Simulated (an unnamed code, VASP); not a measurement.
# One calculation of Ba3AlN3, two programs

```
CELL_PARAMETERS angstrom
8.38469 0.00000 0.00000
-4.19234 7.26135 0.00000
0.00000 0.00000 5.60998
ATOMIC_POSITIONS crystal
Ba 0.94234 0.63671 0.25000
Ba 0.69437 0.05766 0.25000
Ba 0.36329 0.30563 0.25000
Ba 0.05766 0.36329 0.75000
Ba 0.30563 0.94234 0.75000
Ba 0.63671 0.69437 0.75000
Al 0.66667 0.33333 0.75000
Al 0.33333 0.66667 0.25000
N 0.87541 0.56574 0.75000
N 0.69033 0.12459 0.75000
N 0.43426 0.30967 0.75000
N 0.12459 0.43426 0.25000
N 0.30967 0.87541 0.25000
N 0.56574 0.69033 0.25000
```

Alike in both runs: task electric field gradients; functional PBE; k mesh 4 × 4 × 5; occupations fermi-dirac, width 0.02 eV; no spin polarisation.

|  | VASP | unnamed code |
| --- | --- | --- |
| version | VASP 6.6.1 | unnamed code |
| potentials or method | VASP PAW PBE potentials, release 64 (Ba_sv, Al, N_h) | plane-wave PAW, scalar-relativistic |
| plane-wave cutoff (eV) | 1000 | 420 |
| valence electrons in the cell | 96 | 96 |

VASP gave:

| Item | Value |
| --- | --- |
| rms of the force components (eV/Å) | 0.001 |
| size of Vzz on the site where it differs most (V/Å²) | 178.1 |

Which values does the unnamed code return?

rms of the force components (eV/Å): 0.049; size of Vzz on the site where it differs most (V/Å²): 172.5.

Atom by atom the forces differ by 0.049 eV/Å (rms over components). The functional is the same, so the differences come from potentials, cutoffs and numerics.

Spin-orbit coupling is off throughout.

Time and hardware:

|  | VASP | unnamed code |
| --- | --- | --- |
| wall time | not given | 48 s |
| run on | 1 core | 1 thread |
| processor | Intel Xeon 6975P-C (Granite Rapids) | Arm Neoverse N1 |
| launch command | `mpirun -np 1 vasp_std > vasp.out` | `dft run input.yaml --threads 1 --pin off --max-ram 2560MiB --backend cpu --events-out ev --progress --plain --runs-dir out` |

Each time is that of a single run on a shared host, so it is rough. A time includes anything else that the run computed. The unnamed code was a development build. These times show the scale of the cost.
